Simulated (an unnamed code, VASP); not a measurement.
# CsPb2Br5: VASP beside the unnamed code

```
Cs Pb Br
1.0
    -4.18678    4.18678    7.62888
     4.18678   -4.18678    7.62888
     4.18678    4.18678   -7.62888
Cs Pb Br
2 4 10
Direct
  0.75000 0.75000 0.00000
  0.25000 0.25000 0.00000
  0.66335 0.83665 0.50000
  0.33665 0.16335 0.50000
  0.83665 0.33665 0.17330
  0.16335 0.66335 0.82670
  0.50000 0.50000 0.00000
  0.00000 0.00000 0.00000
  0.72072 0.52441 0.50000
  0.27928 0.47559 0.50000
  0.02441 0.22072 0.50000
  0.97559 0.77928 0.50000
  0.52441 0.02441 0.80369
  0.47559 0.97559 0.19631
  0.22072 0.72072 0.19631
  0.77928 0.27928 0.80369
```

Alike in both runs: functional PBEsol; k mesh 4 × 4 × 4; occupations gaussian, width 0.02 eV; no spin polarisation.

The unnamed code relaxed the structure, and its values are those at the end. VASP's run is a single point on that final structure, the one shown.

|  | VASP | unnamed code |
| --- | --- | --- |
| version | VASP 6.6.1 | unnamed code |
| potentials or method | VASP PAW PBE potentials, release 64 (Cs_sv, Pb_d, Br) | scalar-relativistic, plane waves, PAW |
| plane-wave cutoff (eV) | 520 | 420 |
| valence electrons in the cell | 144 | 144 |

```tsv
	VASP	unnamed code	unnamed code less VASP
gap on the k mesh at the Fermi level (eV)	2.99	3.00	+0.004
least direct gap on the mesh (eV)	3.22	3.23	+0.008
pressure (GPa)	0.0	0.0	-0.03
```

VASP's potentials were made for PBE, not for PBEsol. With one functional, cell and mesh, what is left measures potentials, basis and numerics.

Spin-orbit coupling is off throughout.

Run times:

- unnamed code: 57 s of wall time on 8 threads of an Arm Neoverse V1, started by `dft run input.yaml --threads 8 --pin off --max-ram 22528MiB --backend cpu --events-out ev --progress --plain --runs-dir out`.

Each run was timed once on a shared host, so it is rough. The unnamed code's time covers its whole relaxation, of 6 steps. The unnamed code was a development build.
